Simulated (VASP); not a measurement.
Write the native input for VASP 6.6.1 that does the following.

- Task: single point
- Functional: LDA
- Potentials or basis: VASP PAW LDA potentials, release 64 (Cr_pv)
- Cutoff: 500 eV
- k mesh: 16 × 16 × 16
- Occupations: gaussian, width 0.03 eV
- Spin: no spin polarisation
- Dipole correction: no
- Further INCAR settings: ALGO = Normal; EDIFF = 1e-06; NBANDS = 12

The structure of Cr lies in POSCAR:

```
Cr
1.0
   -1.3942485114      1.3942485114      1.3942485114
    1.3942485114     -1.3942485114      1.3942485114
    1.3942485114      1.3942485114     -1.3942485114
Cr
1
Direct
    0.0000000000      0.0000000000      0.0000000000
```

The input as run:

INCAR

```
PREC     = Accurate       # precision mode
ENCUT    = 500            # plane-wave cutoff, eV
EDIFF    = 1E-6           # SCF threshold, eV
ISMEAR   = 0              # smearing method
SIGMA    = 0.03           # smearing width, eV
LREAL    = F              # projectors in reciprocal space
LASPH    = T              # aspherical terms in the spheres
NELM     = 120            # most SCF steps
ALGO     = Normal         # electronic algorithm
ISIF     = 2              # what is computed and relaxed
LWAVE    = F              # write WAVECAR
LCHARG   = F              # write CHGCAR
GGA      = CA             # functional
NBANDS   = 12             # bands
GGA_COMPAT= F
```

KPOINTS

```
regular mesh
0
Gamma
  16 16 16
```

Potentials or basis: VASP PAW LDA potentials, release 64 (Cr_pv).

The run is started by

```sh
$ cat potpaw_LDA.64/Cr_pv/POTCAR > POTCAR
$ mpirun -np 1 vasp_std > vasp.out
```

It gave:

The pressure is 0.0 GPa and the band gap on the k mesh is zero (band 6 reaches 14.42 eV, above the bottom of band 7 at 10.72 eV).

Caveat: the run has no spin polarisation.

Run time: 22 s on 1 thread of Intel Xeon 8259CL (shared host), peak memory 0.13 GiB.
